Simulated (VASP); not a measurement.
Here is a VASP 6.6.1 calculation.

File INCAR:

```
PREC = Accurate ; ENCUT = 600
EDIFF = 1E-6 ; ISMEAR = -1
SIGMA = 0.05 ; LREAL = False
LASPH = True ; NELM = 120
ALGO = Normal ; ISIF = 2
LWAVE = False ; LCHARG = True
GGA = PS ; IVDW = 13
LELF = True ; LVHAR = True
ISYM = 0 ; NBANDS = 58
GGA_COMPAT = False
```

Contents of KPOINTS:

```
Automatic mesh
0
Gamma
  1 1 1
  0.25 0.25 0.25
```

POSCAR

```
Ca3Mg5S8
1.0
   10.6708030000      0.0000000000      0.0000000000
    0.0000000000      5.3354020000      0.0000000000
    0.0000000000      0.0000000000      5.3354020000
S Mg Ca
8 5 3
Direct
    0.2535490000      0.9987020000      0.0011900000
    0.7508710000      0.0038720000      0.0040790000
    0.9983010000      0.5050220000      0.9981590000
    0.4984430000      0.4969130000      0.9952800000
    0.9999160000      0.9982310000      0.5019510000
    0.4997340000      0.9928560000      0.4996790000
    0.2508730000      0.4982010000      0.4964940000
    0.7496140000      0.4978220000      0.4957150000
    0.9980420000      0.0092920000      0.0004420000
    0.5025360000      0.0000430000      0.9953740000
    0.2515380000      0.4988490000      0.0023040000
    0.7518840000      0.0041510000      0.5008940000
    0.5012780000      0.4987220000      0.5016980000
    0.7503890000      0.5063090000      0.0029550000
    0.2517550000      0.0009030000      0.4987290000
    0.0005240000      0.5014700000      0.4974950000
```

Potentials or basis: VASP PAW PBE potentials, release 64 (S, Mg, Ca_sv).

The run is started by

```console
$ cat potpaw_PBE.64/S/POTCAR potpaw_PBE.64/Mg/POTCAR potpaw_PBE.64/Ca_sv/POTCAR > POTCAR
$ mpirun -np 1 vasp_std > vasp.out
```

Task: What does it give for the largest force?

Result: 1.099 eV/Å.

Task: Predict the pressure.

Result: 0.3 GPa.

Task: Predict the dispersion energy per atom.

Result: -0.150 eV.

Stress tensor (GPa, compression positive):
```
-0.12  0.00  0.02
 0.00  0.54  0.00
 0.02  0.00  0.55
```

Caveat: the k points lie up to 0.59 Å⁻¹ apart; the PAW data sets were made with another functional, which shifts forces and pressure a little.

Timing: the PBEsol+D4 single point behind this (16 atoms in its input) took 3 min (wall time) on one MPI rank of Intel Xeon 8481C. The host was shared, so the time is rough.
